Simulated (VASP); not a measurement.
# HfO2: single point with PBE+D3(BJ)

The system is HfO2, a slab with vacuum.

```
O Hf
1.0
     7.17414    0.00000    0.00000
    -3.58707    6.21299    0.00000
     0.00000    0.00000   25.99928
O Hf
24 12
Direct
  0.50000 0.50000 0.30770
  0.50000 0.00000 0.30770
  0.00000 0.50000 0.30770
  0.00000 0.00000 0.30770
  0.66667 0.33333 0.36403
  0.66667 0.83333 0.36403
  0.16667 0.33333 0.36403
  0.16667 0.83333 0.36403
  0.83333 0.66667 0.42035
  0.83333 0.16667 0.42035
  0.33333 0.66667 0.42035
  0.33333 0.16667 0.42035
  0.00986 0.50624 0.47918
  0.99508 0.99517 0.47424
  0.49840 0.50909 0.47791
  0.49780 0.99092 0.47668
  0.17239 0.85753 0.53358
  0.16328 0.31028 0.53312
  0.68028 0.84731 0.53508
  0.65800 0.32722 0.52672
  0.32717 0.66033 0.58714
  0.37426 0.19037 0.59663
  0.82852 0.64684 0.58841
  0.82464 0.19205 0.59300
  0.33333 0.16667 0.33586
  0.33333 0.66667 0.33586
  0.83333 0.16667 0.33586
  0.83333 0.66667 0.33586
  0.66719 0.33364 0.44711
  0.66716 0.83415 0.44806
  0.16643 0.33151 0.44913
  0.16743 0.83502 0.44854
  0.99998 0.49998 0.56080
  0.99312 0.99054 0.56169
  0.50116 0.49655 0.56006
  0.50572 0.01174 0.55943
```

```json
{"Program": "VASP 6.6.1", "Task": "single point", "Functional": "PBE", "Dispersion": "D3(BJ)", "Potentials or basis": "VASP PAW PBE potentials, release 64 (O, Hf_pv)", "Cutoff": "520 eV", "k mesh": "3 × 3 × 1", "Occupations": "gaussian, width 0.05 eV", "Spin": "no spin polarisation", "Dipole correction": "yes", "Further INCAR settings": "LREAL = Auto; ALGO = Normal; EDIFF = 1e-06; NBANDS = 156"}
```

| Item | Value |
| --- | --- |
| Largest force | 1.358 eV/Å |
| Band gap on the k mesh | 3.95 eV |
| Dispersion energy per atom | -0.176 eV |

Forces on the atoms (eV/Å):
```
O    0.033  0.003 -0.588
O    0.008  0.021 -0.589
O   -0.033 -0.007 -0.586
O   -0.008 -0.017 -0.606
O   -0.026 -0.036 -0.045
O    0.060  0.057  0.393
O    0.027 -0.109  0.334
O   -0.060  0.088  0.362
O    0.170 -0.620 -0.486
O   -0.292  0.519 -0.343
O   -0.167 -0.225 -0.962
O    0.295  0.322 -0.145
O    0.022  0.019 -0.046
O    0.006 -0.021  0.409
O   -0.023  0.016 -0.074
O    0.000 -0.023 -0.104
O   -0.231 -0.058 -0.054
O   -0.072 -0.088 -0.098
O    0.243  0.024 -0.011
O    0.091  0.168 -0.090
O   -0.024  0.001 -0.156
O   -0.457 -0.193 -0.394
O   -0.078  0.645  0.344
O    0.588 -0.345 -0.147
Hf  -0.086  0.007  0.960
Hf  -0.042 -0.080  1.246
Hf   0.085  0.055  0.994
Hf   0.042  0.016  1.014
Hf  -0.014 -0.015  0.132
Hf  -0.151 -0.075  0.005
Hf   0.012  0.149  0.045
Hf   0.147 -0.058  0.004
Hf   0.275 -0.375  0.018
Hf   0.124  0.511 -1.252
Hf  -0.200 -0.680  0.149
Hf  -0.264  0.404  0.368
```

Levels at points of the mesh, in eV from the valence-band top:
```csv
k point,band 130,band 131,band 132,band 133,band 134,band 135
"(0.00, 0.00, 0.00)",-0.34,-0.26,0.00,3.95,3.96,3.99
```

Wall time 27 min on 4 MPI ranks on AMD EPYC 7R43 64-Core Processor (Zen 3) (shared host), peak memory 0.74 GiB a rank.

Caveat: spin-orbit coupling is left out, which moves the levels of the heavy elements.
